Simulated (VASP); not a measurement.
Write the native input for VASP 6.6.1 that does the following.

```
Task                   : single point
Functional             : PBE
Potentials or basis    : VASP PAW PBE potentials, release 64 (O, Hg, S)
Cutoff                 : 520 eV
k mesh                 : 4 × 4 × 4
Occupations            : fermi-dirac, width 0.02 eV
Spin                   : no spin polarisation
Dipole correction      : no
Further INCAR settings : ALGO = Normal; EDIFF = 1e-06; NBANDS = 46
```

The structure of Hg4S3O lies in POSCAR:

```
Hg4S3O
1.0
    5.7456490612      0.0000000000      0.0000000000
    0.0000000000      5.7456490612      0.0000000000
    0.0000000000      0.0000000000      5.7456490612
O Hg S
1 4 3
Direct
    0.0000000000      0.0000000000      0.0000000000
    0.7688820100      0.7688820100      0.7688820100
    0.2311179900      0.2311179900      0.7688820100
    0.2311179900      0.7688820100      0.2311179900
    0.7688820100      0.2311179900      0.2311179900
    0.5000000000      0.5000000000      0.0000000000
    0.5000000000      0.0000000000      0.5000000000
    0.0000000000      0.5000000000      0.5000000000
```

The input as run:

INCAR

```
SYSTEM = Hg4S3O
ALGO     = Normal         ! electronic algorithm
EDIFF    = 1E-6           ! SCF threshold, eV
ENCUT    = 520            ! plane-wave cutoff, eV
GGA      = PE             ! functional
ISIF     = 2              ! what is computed and relaxed
ISMEAR   = -1             ! smearing method
LASPH    = .TRUE.         ! aspherical terms in the spheres
LCHARG   = .TRUE.         ! write CHGCAR
LELF     = .TRUE.         ! ELF
LREAL    = .FALSE.        ! projectors in reciprocal space
LVHAR    = .TRUE.       
LWAVE    = .FALSE.        ! write WAVECAR
NBANDS   = 46             ! bands
NELM     = 100            ! most SCF steps
PREC     = Accurate       ! precision mode
SIGMA    = 0.02           ! smearing width, eV
```

KPOINTS

```
k-points
0
G
  4 4 4
  0 0 0
```

Potentials or basis: VASP PAW PBE potentials, release 64 (O, Hg, S).

Run with:

```sh
$ cat potpaw_PBE.64/O/POTCAR potpaw_PBE.64/Hg/POTCAR potpaw_PBE.64/S/POTCAR > POTCAR
$ mpirun -np 1 vasp_std > vasp.out
```

It gave:

```yaml
Pressure: 2.5 GPa
Largest_force: 0.146 eV/Å
Band_gap_on_the_k_mesh: zero (filled and empty bands touch)
```

Caveat: semilocal functionals underestimate gaps, and a narrow one can read as zero; spin-orbit coupling is left out, which moves the levels of the heavy elements.

Run time: 50 s on 1 thread of AMD EPYC 9R45 96-Core Processor (Zen 5) (shared host), peak memory 0.32 GiB.
